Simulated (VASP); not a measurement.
Wanted: the native input for a VASP 6.6.1 run.

```
Task                   : single point
Functional             : PBEsol
Potentials or basis    : VASP PAW PBE potentials, release 64 (Ag)
Cutoff                 : 520 eV
k mesh                 : 24 × 24 × 14
Occupations            : gaussian, width 0.15 eV
Spin                   : no spin polarisation
Dipole correction      : no
Further INCAR settings : ALGO = Fast; EDIFF = 1e-06; NBANDS = 18
```

The structure of Ag lies in POSCAR:

```
Ag
1.0
    2.6376976549      0.0000000000      0.0000000000
   -1.3188488275      2.2843131767      0.0000000000
    0.0000000000      0.0000000000      5.0659721232
Ag
2
Direct
    0.3333333333      0.6666666667      0.2500000000
    0.6666666667      0.3333333333      0.7500000000
```

This isn't the form of Ag at room conditions, which is fcc.

This cell differs from its parent crystal: strain -0.080 along x and y, +0.080 along z.

These files were run (other wordings do the same):

INCAR

```
  PREC = Accurate
  ENCUT = 520
  EDIFF = 1E-6
  ISMEAR = 0
  SIGMA = 0.15
  LREAL = False
  LASPH = True
  NELM = 80
  ALGO = Fast
  ISIF = 2
  LWAVE = False
  LCHARG = True
  GGA = PS
  LELF = True
  LVHAR = True
  NBANDS = 18
```

KPOINTS

```
Automatic mesh
0
Gamma
  24 24 14
```

Potentials or basis: VASP PAW PBE potentials, release 64 (Ag).

Run with:

```sh
$ cat potpaw_PBE.64/Ag/POTCAR > POTCAR
$ mpirun -np 1 vasp_std > vasp.out
```

It gave:

```yaml
Pressure: 18.7 GPa
Band_gap_on_the_k_mesh: zero (bands 11 and 12 overlap by 8.71 eV)
```

Caveat: the cell differs from its parent crystal (strain -0.080 along x and y, +0.080 along z); the stress differs along the axes, from -2 to 29 GPa; the PAW data sets were made with another functional, which shifts forces and pressure a little.

Wall time 3.9 min on 1 thread of Intel(R) Xeon(R) Platinum 8259CL CPU @ 2.50GHz (Skylake/Cascade Lake), on a shared host, peak memory 0.32 GiB.
